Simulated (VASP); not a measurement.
# WC (Cm) in VASP: a series of runs

Runs on WC. Level: PBEsol. Tasks: single point.

Program: VASP 6.6.1. These are calculated values, not measurements. Logs are shortened: lines on timing, memory, paths and dates and some standing lists are left out, and cuts for length are marked.

### Step 1. The cell of the first run

It takes space group Cm (No. 8, monoclinic). The conventional cell has a = 5.024 Å, b = 2.901 Å, c = 2.829 Å, α = 90.00°, β = 90.00°, γ = 90.00°. W (site symmetry m) has 6 C at 1.99 to 2.34 Å within 2.6 Å. C (site symmetry m) has 6 W at 1.99 to 2.34 Å within 2.6 Å.

### Step 2. Single point, PBEsol

INCAR reads:

```
SYSTEM = WC
PREC = Accurate ; ENCUT = 520
EDIFF = 1E-7 ; ISMEAR = 1
SIGMA = 0.2 ; LREAL = .False.
LASPH = .True. ; NELM = 60
ALGO = Normal ; ISIF = 2
LWAVE = .False. ; LCHARG = .False.
GGA = PS ; NBANDS = 16
```

KPOINTS reads:

```
Automatic mesh
0
Gamma
  18 18 16
  0 0 0
```

POSCAR reads:

```
WC
1.0
    2.9005014360      0.0000000000      0.0000000000
   -1.4502507180      2.5119079273      0.0000000000
    0.0000000000      0.0000000000      2.8290000000
W C
1 1
Direct
    0.0000000000      0.0000000000      0.0000000000
    0.6058409928      0.3029204964      0.4543807446
```

Potentials or basis: VASP PAW PBE potentials, release 64 (W_sv, C).

Started as:

```bash
cat potpaw_PBE.64/W_sv/POTCAR potpaw_PBE.64/C/POTCAR > POTCAR
mpirun -np 1 vasp_std > vasp.out
```

OUTCAR:

```text
SYSTEM = WC
   PREC = Accurate
   ENCUT = 520
   EDIFF = 1E-7
   ISMEAR = 1
   LREAL = .False.
   LASPH = .True.
   NELM = 60
   ISIF = 2
   GGA = PS

 ion  position               nearest neighbor table
   1  0.000  0.000  0.000-   2 1.99   2 2.17   2 2.18   2 2.18   2 2.34   2 2.34
   2  0.606  0.303  0.454-   1 1.99   1 2.17   1 2.18   1 2.18   1 2.34   1 2.34

  LATTYP: Found a hexagonal cell.
 ALAT       =     2.9005014360
 C/A-ratio  =     0.9753485949

  Lattice vectors:

 A1 = (   2.9005014360,   0.0000000000,   0.0000000000)
 A2 = (  -1.4502507180,   2.5119079273,   0.0000000000)
 A3 = (   0.0000000000,   0.0000000000,   2.8290000000)

Analysis of symmetry for initial positions (statically):
=====================================================================
 Subroutine PRICEL returns:
 Original cell was already a primitive cell.

 Routine SETGRP: Setting up the symmetry group for a
 hexagonal supercell.

 Subroutine GETGRP returns: Found  2 space group operations
 (whereof  2 operations were pure point group operations)
 out of a pool of 24 trial point group operations.

The static configuration has the point symmetry C_1h.

Analysis of symmetry for dynamics (positions and initial velocities):
=====================================================================
 Subroutine PRICEL returns:
 Original cell was already a primitive cell.

 Routine SETGRP: Setting up the symmetry group for a
 hexagonal supercell.

 Subroutine GETGRP returns: Found  2 space group operations
 (whereof  2 operations were pure point group operations)
 out of a pool of 24 trial point group operations.

The dynamic configuration has the point symmetry C_1h.

 Subroutine INISYM returns: Found  2 space group operations
 (whereof  2 operations are pure point group operations),
 and found     1 'primitive' translations

----------------------------------------------------------------------------------------

                                     Primitive cell

  volume of cell :      20.6115

  direct lattice vectors                    reciprocal lattice vectors
     2.900501436  0.000000000  0.000000000     0.344767973  0.199051882  0.000000000
    -1.450250718  2.511907927  0.000000000     0.000000000  0.398103764  0.000000000
     0.000000000  0.000000000  2.829000000     0.000000000  0.000000000  0.353481796

  length of vectors
     2.900501436  2.900501436  2.829000000     0.398103764  0.398103764  0.353481796

  position of ions in fractional coordinates (direct lattice)
     0.000000000  0.000000000  0.000000000
     0.605840993  0.302920496  0.454380745

  ion indices of the primitive-cell ions
   primitive index   ion index
                 1           1
                 2           2

----------------------------------------------------------------------------------------

 KPOINTS: Automatic mesh

Automatic generation of k-mesh.
 Grid dimensions read from file:
 generate k-points for:   18   18   16

 Generating k-lattice:

  Cartesian coordinates                     Fractional coordinates (reciprocal lattice)
     0.019153776  0.011058438  0.000000000     0.055555556  0.000000000  0.000000000
     0.000000000  0.022116876  0.000000000     0.000000000  0.055555556  0.000000000
     0.000000000  0.000000000  0.022092612     0.000000000  0.000000000  0.062500000

  Length of vectors
     0.022116876  0.022116876  0.022092612

  Shift w.r.t. Gamma in fractional coordinates (k-lattice)
     0.000000000  0.000000000  0.000000000

 Subroutine IBZKPT returns following result:
 ===========================================

 Found   1379 irreducible k-points:

 Following reciprocal coordinates:
            Coordinates               Weight
  0.000000  0.000000  0.000000      1.000000
  0.055556  0.000000  0.000000      2.000000
  0.000000  0.055556  0.000000      4.000000
  0.111111  0.000000  0.000000      2.000000
  0.000000  0.111111  0.000000      4.000000
  0.166667  0.000000  0.000000      2.000000
[... 16 lines left out ...]
 -0.055556  0.166667  0.000000      4.000000
 -0.166667  0.111111  0.000000      4.000000
 [... further k-points ...]
   k-points           NKPTS =   1379   k-points in BZ     NKDIM =   1379   number of bands    NBANDS=     16
   number of dos      NEDOS =    301   number of ions     NIONS =      2
   total plane-waves  NPLWV =  13824
   dimension x,y,z NGX =    24 NGY =   24 NGZ =   24
   dimension x,y,z NGXF=    48 NGYF=   48 NGZF=   48
   ions per type =               1   1
   NGX,Y,Z   is equivalent  to a cutoff of  13.76, 13.76, 14.10 a.u.
   NGXF,Y,Z  is equivalent  to a cutoff of  27.51, 27.51, 28.21 a.u.
 SYSTEM =  WC
   PREC   = accura    normal or accurate (medium, high low for compatibility)
   ISTART =      0    job   : 0-new  1-cont  2-samecut
   ICHARG =      2    charge: 1-file 2-atom 10-const
   ISPIN  =      1    spin polarized calculation?
   LNONCOLLINEAR =      F non collinear calculations
   LSORBIT =      F    spin-orbit coupling
   LASPH  =      T    aspherical Exc in radial PAW
   ENCUT  =  520.0 eV  38.22 Ry    6.18 a.u.   5.39  5.39  5.26*2*pi/ulx,y,z
   NELM   =     60;   NELMIN=  2; NELMDL= -5     # of ELM steps
   EDIFF  = 0.1E-06   stopping-criterion for ELM
   LREAL  =      F    real-space projection
   EDIFFG = 0.1E-05   stopping-criterion for IOM
   NSW    =      0    number of steps for IOM
   IBRION =     -1    ionic relax: 0-MD 1-quasi-New 2-CG
   NFREE  =      0    steps in history (QN), initial steepest desc. (CG)
   ISIF   =      2    stress and relaxation
   ISYM   =      2    0-nonsym 1-usesym 2-fastsym
   POTIM  = 0.5000    time-step for ionic-motion
   TEBEG  =    0.0;   TEEND  =   0.0 temperature during run
   PSTRESS=    0.0 pullay stress
   NELECT =      18.0000    total number of electrons
   NUPDOWN=      -1.0000    fix difference up-down
   EMIN   =  10.00;   EMAX   =-10.00  energy-range for DOS
   EFERMI =   0.00;   METHOD = LEGACY
   ISMEAR =     1;   SIGMA  =   0.20  broadening in eV -4-tet -1-fermi 0-gaus
   EFERMI_NEDOS =   21; number of points for ismear=-14 and -15
   IALGO  =     38    algorithm
   IMIX   =      4    mixing-type and parameters
     AMIX     =   0.40;   BMIX     =  1.00
     AMIX_MAG =   1.60;   BMIX_MAG =  1.00
  volume/ion in A,a.u.               =      10.31        69.55
  Fermi-wavevector in a.u.,A,eV,Ry     =   1.564813  2.957068 33.315762  2.448639
  Thomas-Fermi vector in A             =   2.667381
   LORBIT       =      0    0 simple, 1 ext, 2 COOP (PROOUT), +10 PAW based schemes
   GGA     = PS    functional components
   LHFCALC =     F    Hartree Fock is set to
   AEXX    =    0.0000 exact exchange contribution
   IVDW    =     0    specifies the selected vdW correction
   LEPSILON=     F    determine dielectric tensor
   LRPA    =     F    only Hartree local field effects (RPA)
 non-spin polarized calculation
 Methfessel and Paxton  Order N= 1 SIGMA  =   0.20
  energy-cutoff  :      520.00
  volume of cell :       20.61
 maximum number of plane-waves:       580
 NGX is ok and might be reduce to    24

 number of electron      18.0000000 magnetization

 Free energy of the ion-electron system (eV)
  ---------------------------------------------------
  ext. energy  EPLUGINS =         0.00000000
  ---------------------------------------------------
  free energy    TOTEN  =       -23.56725868 eV

  energy without entropy =      -23.56742827  energy(sigma->0) =      -23.56731521

 E-fermi :  11.0859     XC(G=0): -13.9475

 val. band max:       11.0835974722   @ k =   0.0000   0.0000   0.2500
 cond. band min:      11.0875824780   @ k =   0.0000   0.0556   0.0000
 fundamental gap:      0.0039850058
 Fermi energy:        11.0858820517

 k-point     1 :       0.0000    0.0000    0.0000
  band No.  band energies     occupation
      1     -62.8394      2.00000
      2     -26.8521      2.00000
      3     -26.7436      2.00000
      4     -26.7385      2.00000
      5      -3.4444      2.00000
      6       6.3184      2.00000
[... 8 lines left out ...]
     15      24.8976      0.00000
     16      26.8865      0.00000

 k-point     2 :       0.0556    0.0000    0.0000
  band No.  band energies     occupation
      1     -62.8375      2.00000
      2     -26.8501      2.00000
      3     -26.7644      2.00000
      4     -26.7498      2.00000
      5      -3.3571      2.00000
      6       6.3286      2.00000
[... 8 lines left out ...]
     15      24.9358      0.00000
     16      27.0826      0.00000

 k-point     3 :       0.0000    0.0556    0.0000
  band No.  band energies     occupation
      1     -62.8376      2.00000
      2     -26.8495      2.00000
      3     -26.7688      2.00000
      4     -26.7454      2.00000
      5      -3.3635      2.00000
      6       6.3539      2.00000
[... 8 lines left out ...]
     15      24.7021      0.00000
     16      27.1430      0.00000

 k-point     4 :       0.1111    0.0000    0.0000
  band No.  band energies     occupation
      1     -62.8322      2.00000
      2     -26.8646      2.00000
      3     -26.8183      2.00000
      4     -26.7674      2.00000
      5      -3.1015      2.00000
      6       6.2822      2.00000
[... 8 lines left out ...]
     15      25.0460      0.00000
     16      27.6440      0.00000
[... 324 lines left out ...]
 k-point    22 :       0.1111    0.0556    0.0000
  band No.  band energies     occupation
      1     -62.8272      2.00000
      2     -26.9241      2.00000
      3     -26.8209      2.00000
      4     -26.7848      2.00000
      5      -2.8623      2.00000
      6       6.1650      2.00000
[... 8 lines left out ...]
     15      24.9933      0.00000
     16      28.1694      0.00000

 k-point    23 :      -0.0556    0.1667    0.0000
  band No.  band energies     occupation
      1     -62.8274      2.00000
      2     -26.9146      2.00000
      3     -26.8341      2.00000
      4     -26.7767      2.00000
      5      -2.9118      2.00000
      6       6.2588      2.00000
[... 8 lines left out ...]
     15      24.0524      0.00000
     16      27.9178      0.00000

 k-point    24 :      -0.1667    0.1111    0.0000
  band No.  band energies     occupation
      1     -62.8273      2.00000
      2     -26.9215      2.00000
      3     -26.8259      2.00000
      4     -26.7806      2.00000
      5      -2.8832      2.00000
      6       6.2313      2.00000
[... 8 lines left out ...]
     15      24.5513      0.00000
     16      28.1483      0.00000

 [... further k-points ...]

------------------------ aborting loop because EDIFF is reached ----------------------------------------

  FORCE on cell =-STRESS in cart. coord.  units (eV):
  Direction    XX          YY          ZZ          XY          YZ          ZX
  --------------------------------------------------------------------------------------
  -------------------------------------------------------------------------------------
  Total        1.3780032      0.2967198      1.5927583      0.9364188      0.6202306      1.0742709
  in kB      107.1151882     23.0646791    123.8085682     72.7898760     48.2118767     83.5054128
  external PRESSURE =      84.6628118 kB  Pullay stress =       0.0000000 kB

 VOLUME and BASIS-vectors are now :
 -----------------------------------------------------------------------------
  energy-cutoff  :      520.00
  volume of cell :       20.61
      direct lattice vectors                 reciprocal lattice vectors
     2.900501436  0.000000000  0.000000000     0.344767973  0.199051882  0.000000000
    -1.450250718  2.511907927  0.000000000     0.000000000  0.398103764  0.000000000
     0.000000000  0.000000000  2.829000000     0.000000000  0.000000000  0.353481796

 POSITION                                       TOTAL-FORCE (eV/Angst)
 -----------------------------------------------------------------------------------
      0.00000      0.00000      0.00000        -2.449185     -1.414038     -2.103038
      1.31793      0.76091      1.28544         2.449185      1.414038      2.103038
 -----------------------------------------------------------------------------------
    total drift:                                0.000012      0.000007     -0.000021

  FREE ENERGIE OF THE ION-ELECTRON SYSTEM (eV)
  ---------------------------------------------------
  free  energy   TOTEN  =       -23.5672586785 eV

  energy  without entropy=      -23.5674282678  energy(sigma->0) =      -23.56731521
```

It took 2.3 min on 1 thread of Intel Xeon Platinum 8559C (Emerald Rapids), shared host; peak memory 0.53 GiB.

What came out:

| Item | Value |
| --- | --- |
| Free energy | -23.5673 eV |
| Pressure | 8.5 GPa |
| Largest force | 3.524 eV/Å |
| Band gap on the k mesh | zero (bands 9 and 10 overlap by 0.91 eV) |

Forces on the atoms (eV/Å):
```
W   -2.449 -1.414 -2.103
C    2.449  1.414  2.103
```

Levels at points of the mesh, in eV from the Fermi level:
```
           k point  band 7  band 8  band 9  band 10  band 11  band 12
(0.00, 0.00, 0.00)   -3.68   -3.19    0.22     2.93     3.32     4.73
(0.50, 0.00, 0.00)   -4.18   -3.60   -0.52     2.62     4.30     4.70
(0.00, 0.50, 0.00)   -4.16   -3.32   -0.40     2.41     4.58     5.07
(0.00, 0.00, 0.50)   -3.09   -1.55   -0.64    -0.37     3.23     3.86
(0.50, 0.00, 0.50)   -4.11   -3.75   -0.22     4.43     5.35     6.79
(0.00, 0.50, 0.50)   -4.73   -4.19    0.50     4.35     5.30     6.08
```

Caveat: the cell differs from its parent crystal (all C atoms moved +0.200 Å, as atom 2 towards its neighbour atom 1 (W) at 2.192 Å); the stress differs along the axes, from 2 to 12 GPa; the PAW data sets were made with another functional, which shifts forces and pressure a little; spin-orbit coupling is left out, which moves the levels of the heavy elements.

[end of part 1 of 2]
